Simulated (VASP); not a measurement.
# CaBr (P-6m2) in VASP: settings compared

CaBr is run at these levels: PBE, PBEsol, LDA; tasks: single point.

All numbers are computed with VASP 6.6.1; they aren't measurements. Logs are shortened: lines on timing, memory, paths and dates and some standing lists are left out, and cuts for length are marked.

**1. The cell of the first run**

Symmetry: P-6m2, No. 187, hexagonal system. The conventional cell has a = 3.917 Å, b = 3.917 Å, c = 4.341 Å, α = 90.00°, β = 90.00°, γ = 120.00°. Within 4.1 Å of Ca (site symmetry -6m2) lie 6 Br at 3.13 Å and 6 Ca at 3.92 Å. Br (site symmetry -6m2) has 6 Ca at 3.13 Å and 6 Br at 3.92 Å within 4.1 Å.

**2. Single point, PBE**

Contents of INCAR:

```
ALGO = Normal
EDIFF = 1E-6
ENCUT = 500
GGA = PE
GGA_COMPAT = False
ISIF = 2
ISMEAR = 0
LASPH = True
LCHARG = True
LELF = True
LREAL = False
LVHAR = True
LWAVE = False
NBANDS = 16
NELM = 120
PREC = Accurate
SIGMA = 0.1
```

Contents of KPOINTS:

```
k-points
0
Gamma
  6 6 4
```

Contents of POSCAR:

```
CaBr
1.0
    3.9170223818      0.0000000000      0.0000000000
   -1.9585111909      3.3922408898      0.0000000000
    0.0000000000      0.0000000000      4.3410340000
Ca Br
1 1
Direct
    0.7680000000      0.5250000000      0.9060000000
    1.1013333333      1.1916666667      1.4060000000
```

Potentials or basis: VASP PAW PBE potentials, release 64 (Ca_sv, Br).

Started as:

```sh
> cat potpaw_PBE.64/Ca_sv/POTCAR potpaw_PBE.64/Br/POTCAR > POTCAR
> mpirun -np 1 vasp_std > vasp.out
```

OUTCAR:

```text
EDIFF = 1E-6
   ENCUT = 500
   GGA = PE
   ISIF = 2
   ISMEAR = 0
   LASPH = True
   LREAL = False
   NELM = 120
   PREC = Accurate

 ion  position               nearest neighbor table
   1  0.768  0.525  0.906-
   2  0.101  0.192  0.406-

  LATTYP: Found a hexagonal cell.
 ALAT       =     3.9170223818
 C/A-ratio  =     1.1082484543

  Lattice vectors:

 A1 = (   3.9170223818,   0.0000000000,   0.0000000000)
 A2 = (  -1.9585111909,   3.3922408898,   0.0000000000)
 A3 = (   0.0000000000,   0.0000000000,   4.3410340000)

Analysis of symmetry for initial positions (statically):
=====================================================================
 Subroutine PRICEL returns:
 Original cell was already a primitive cell.

 Routine SETGRP: Setting up the symmetry group for a
 hexagonal supercell.

 Subroutine GETGRP returns: Found 12 space group operations
 (whereof  1 operations were pure point group operations)
 out of a pool of 24 trial point group operations.

The static configuration has the point symmetry C_1 .
 The point group associated with its full space group is D_3h.

Analysis of symmetry for dynamics (positions and initial velocities):
=====================================================================
 Subroutine PRICEL returns:
 Original cell was already a primitive cell.

 Routine SETGRP: Setting up the symmetry group for a
 hexagonal supercell.

 Subroutine GETGRP returns: Found 12 space group operations
 (whereof  1 operations were pure point group operations)
 out of a pool of 24 trial point group operations.

The dynamic configuration has the point symmetry C_1 .
 The point group associated with its full space group is D_3h.

 Subroutine INISYM returns: Found 12 space group operations
 (whereof  1 operations are pure point group operations),
 and found     1 'primitive' translations

----------------------------------------------------------------------------------------

                                     Primitive cell

  volume of cell :      57.6814

  direct lattice vectors                    reciprocal lattice vectors
     3.917022382  0.000000000  0.000000000     0.255295963  0.147395193  0.000000000
    -1.958511191  3.392240890  0.000000000     0.000000000  0.294790386  0.000000000
     0.000000000  0.000000000  4.341034000     0.000000000  0.000000000  0.230359864

  length of vectors
     3.917022382  3.917022382  4.341034000     0.294790386  0.294790386  0.230359864

  position of ions in fractional coordinates (direct lattice)
     0.768000000  0.525000000  0.906000000
     0.101333333  0.191666667  0.406000000

  ion indices of the primitive-cell ions
   primitive index   ion index
                 1           1
                 2           2

----------------------------------------------------------------------------------------

 KPOINTS: k-points

Automatic generation of k-mesh.
 Grid dimensions read from file:
 generate k-points for:    6    6    4

 Generating k-lattice:

  Cartesian coordinates                     Fractional coordinates (reciprocal lattice)
     0.042549327  0.024565865  0.000000000     0.166666667  0.000000000  0.000000000
     0.000000000  0.049131731  0.000000000     0.000000000  0.166666667  0.000000000
     0.000000000  0.000000000  0.057589966     0.000000000  0.000000000  0.250000000

  Length of vectors
     0.049131731  0.049131731  0.057589966

  Shift w.r.t. Gamma in fractional coordinates (k-lattice)
     0.000000000  0.000000000  0.000000000

 Subroutine IBZKPT returns following result:
 ===========================================

 Found     21 irreducible k-points:

 Following reciprocal coordinates:
            Coordinates               Weight
  0.000000  0.000000  0.000000      1.000000
  0.166667 -0.000000  0.000000      6.000000
  0.333333  0.000000  0.000000      6.000000
  0.500000  0.000000  0.000000      3.000000
  0.166667  0.166667  0.000000      6.000000
  0.333333  0.166667  0.000000     12.000000
[... 13 lines left out ...]
  0.333333  0.166667  0.500000     12.000000
  0.333333  0.333333  0.500000      2.000000
   k-points           NKPTS =     21   k-points in BZ     NKDIM =     21   number of bands    NBANDS=     16
   number of dos      NEDOS =    301   number of ions     NIONS =      2
   total plane-waves  NPLWV =  28800
   dimension x,y,z NGX =    30 NGY =   30 NGZ =   32
   dimension x,y,z NGXF=    60 NGYF=   60 NGZF=   64
   ions per type =               1   1
   NGX,Y,Z   is equivalent  to a cutoff of  12.73, 12.73, 12.25 a.u.
   NGXF,Y,Z  is equivalent  to a cutoff of  25.47, 25.47, 24.51 a.u.
 SYSTEM =  unknown system
   PREC   = accura    normal or accurate (medium, high low for compatibility)
   ISTART =      0    job   : 0-new  1-cont  2-samecut
   ICHARG =      2    charge: 1-file 2-atom 10-const
   ISPIN  =      1    spin polarized calculation?
   LNONCOLLINEAR =      F non collinear calculations
   LSORBIT =      F    spin-orbit coupling
   LASPH  =      T    aspherical Exc in radial PAW
   ENCUT  =  500.0 eV  36.75 Ry    6.06 a.u.   7.14  7.14  7.91*2*pi/ulx,y,z
   NELM   =    120;   NELMIN=  2; NELMDL= -5     # of ELM steps
   EDIFF  = 0.1E-05   stopping-criterion for ELM
   LREAL  =      F    real-space projection
   EDIFFG = 0.1E-04   stopping-criterion for IOM
   NSW    =      0    number of steps for IOM
   IBRION =     -1    ionic relax: 0-MD 1-quasi-New 2-CG
   NFREE  =      0    steps in history (QN), initial steepest desc. (CG)
   ISIF   =      2    stress and relaxation
   ISYM   =      2    0-nonsym 1-usesym 2-fastsym
   POTIM  = 0.5000    time-step for ionic-motion
   TEBEG  =    0.0;   TEEND  =   0.0 temperature during run
   PSTRESS=    0.0 pullay stress
   NELECT =      17.0000    total number of electrons
   NUPDOWN=      -1.0000    fix difference up-down
   EMIN   =  10.00;   EMAX   =-10.00  energy-range for DOS
   EFERMI =   0.00;   METHOD = LEGACY
   ISMEAR =     0;   SIGMA  =   0.10  broadening in eV -4-tet -1-fermi 0-gaus
   EFERMI_NEDOS =   21; number of points for ismear=-14 and -15
   IALGO  =     38    algorithm
   IMIX   =      4    mixing-type and parameters
     AMIX     =   0.40;   BMIX     =  1.00
     AMIX_MAG =   1.60;   BMIX_MAG =  1.00
  volume/ion in A,a.u.               =      28.84       194.63
  Fermi-wavevector in a.u.,A,eV,Ry     =   1.089463  2.058787 16.149159  1.186930
  Thomas-Fermi vector in A             =   2.225667
   LORBIT       =      0    0 simple, 1 ext, 2 COOP (PROOUT), +10 PAW based schemes
   GGA     = PE    functional components
   LHFCALC =     F    Hartree Fock is set to
   AEXX    =    0.0000 exact exchange contribution
   IVDW    =     0    specifies the selected vdW correction
   LEPSILON=     F    determine dielectric tensor
   LRPA    =     F    only Hartree local field effects (RPA)
 non-spin polarized calculation
 Gauss-broadening in eV      SIGMA  =   0.10
  energy-cutoff  :      500.00
  volume of cell :       57.68
 maximum number of plane-waves:      1488
 NGX is ok and might be reduce to    30

 number of electron      17.0000002 magnetization

 Free energy of the ion-electron system (eV)
  ---------------------------------------------------
  ext. energy  EPLUGINS =         0.00000000
  ---------------------------------------------------
  free energy    TOTEN  =        -6.04143792 eV

  energy without entropy =       -6.02661811  energy(sigma->0) =       -6.03402802

 E-fermi :   4.6463     XC(G=0):  -8.8088

 val. band max:        4.6117760142   @ k =   0.5000   0.0000   0.2500
 cond. band min:       4.6996472689   @ k =   0.1667   0.1667   0.2500
 fundamental gap:      0.0878712547
 Fermi energy:         4.6462733406

 k-point     1 :       0.0000    0.0000    0.0000
  band No.  band energies     occupation
      1     -37.7413      2.00000
      2     -18.8064      2.00000
      3     -18.6909      2.00000
      4     -18.6909      2.00000
      5     -12.9552      2.00000
      6      -0.8936      2.00000
[... 8 lines left out ...]
     15      10.6300      0.00000
     16      11.2558      0.00000

 k-point     2 :       0.1667   -0.0000    0.0000
  band No.  band energies     occupation
      1     -37.7389      2.00000
      2     -18.8014      2.00000
      3     -18.7244      2.00000
      4     -18.6979      2.00000
      5     -12.8654      2.00000
      6      -0.8819      2.00000
[... 8 lines left out ...]
     15      10.2846      0.00000
     16      11.6959      0.00000

 k-point     3 :       0.3333    0.0000    0.0000
  band No.  band energies     occupation
      1     -37.7341      2.00000
      2     -18.7913      2.00000
      3     -18.7899      2.00000
      4     -18.7119      2.00000
      5     -12.6794      2.00000
      6      -1.8002      2.00000
[... 8 lines left out ...]
     15      10.2058      0.00000
     16      11.0279      0.00000

 k-point     4 :       0.5000    0.0000    0.0000
  band No.  band energies     occupation
      1     -37.7317      2.00000
      2     -18.8219      2.00000
      3     -18.7863      2.00000
      4     -18.7188      2.00000
      5     -12.5826      2.00000
      6      -2.2425      2.00000
[... 8 lines left out ...]
     15       9.2352      0.00000
     16      11.0628      0.00000
[... 267 lines left out ...]
 k-point    19 :       0.1667    0.1667    0.5000
  band No.  band energies     occupation
      1     -37.7340      2.00000
      2     -18.8395      2.00000
      3     -18.7552      2.00000
      4     -18.7103      2.00000
      5     -12.6438      2.00000
      6      -1.9160      2.00000
[... 8 lines left out ...]
     15       9.4387      0.00000
     16      10.8623      0.00000

 k-point    20 :       0.3333    0.1667    0.5000
  band No.  band energies     occupation
      1     -37.7304      2.00000
      2     -18.8215      2.00000
      3     -18.7888      2.00000
      4     -18.7298      2.00000
      5     -12.5706      2.00000
      6      -1.6704      2.00000
[... 8 lines left out ...]
     15       9.1343      0.00000
     16       9.7010      0.00000

 k-point    21 :       0.3333    0.3333    0.5000
  band No.  band energies     occupation
      1     -37.7292      2.00000
      2     -18.8156      2.00000
      3     -18.7725      2.00000
      4     -18.7641      2.00000
      5     -12.5451      2.00000
      6      -1.5349      2.00000
[... 8 lines left out ...]
     15       8.9611      0.00000
     16      10.6304      0.00000

------------------------ aborting loop because EDIFF is reached ----------------------------------------

  FORCE on cell =-STRESS in cart. coord.  units (eV):
  Direction    XX          YY          ZZ          XY          YZ          ZX
  --------------------------------------------------------------------------------------
  -------------------------------------------------------------------------------------
  Total        0.0734742      0.0734742      0.3918115      0.0000000      0.0000000      0.0000000
  in kB        2.0408436      2.0408436     10.8830799      0.0000000      0.0000000      0.0000000
  external PRESSURE =       4.9882557 kB  Pullay stress =       0.0000000 kB

 VOLUME and BASIS-vectors are now :
 -----------------------------------------------------------------------------
  energy-cutoff  :      500.00
  volume of cell :       57.68
      direct lattice vectors                 reciprocal lattice vectors
     3.917022382  0.000000000  0.000000000     0.255295963  0.147395193  0.000000000
    -1.958511191  3.392240890  0.000000000     0.000000000  0.294790386  0.000000000
     0.000000000  0.000000000  4.341034000     0.000000000  0.000000000  0.230359864

 POSITION                                       TOTAL-FORCE (eV/Angst)
 -----------------------------------------------------------------------------------
      1.98005      1.78093      3.93298        -0.000000      0.000000      0.000000
      0.02154      0.65018      1.76246         0.000000     -0.000000      0.000000
 -----------------------------------------------------------------------------------
    total drift:                               -0.000002     -0.000005      0.000003

  FREE ENERGIE OF THE ION-ELECTRON SYSTEM (eV)
  ---------------------------------------------------
  free  energy   TOTEN  =        -6.0414379233 eV

  energy  without entropy=       -6.0266181092  energy(sigma->0) =       -6.03402802
```

Wall time 13 s (1 thread of Intel Xeon 8481C, shared host); peak memory 0.17 GiB.

What came out:

| Quantity | Value |
| --- | --- |
| Free energy | -6.0414 eV |
| Pressure | 0.5 GPa |
| Band gap on the k mesh | zero (an odd number of electrons rules out a gap without spin polarisation) |

Levels at points of the mesh, in eV from the Fermi level:
```tsv
k point	band 7	band 8	band 9	band 10	band 11	band 12
(0.00, 0.00, 0.00)	-4.57	-4.57	-1.82	0.54	2.31	2.31
(0.50, 0.00, 0.00)	-5.48	-4.94	-0.10	1.20	2.31	2.42
(0.00, 0.00, 0.50)	-4.50	-4.50	0.99	1.64	1.64	2.07
(0.50, 0.00, 0.50)	-6.22	-5.09	-0.32	1.75	2.78	3.54
```

Caveat: the k points lie up to 0.36 Å⁻¹ apart, too coarse for converged energies and pressures of a metal; an odd number of electrons without spin polarisation forces a metal; a magnetic or distorted state may lie lower.

[end of part 1 of 3]

The gap in the log of VASP goes by the Fermi energy; the results here count the filled bands.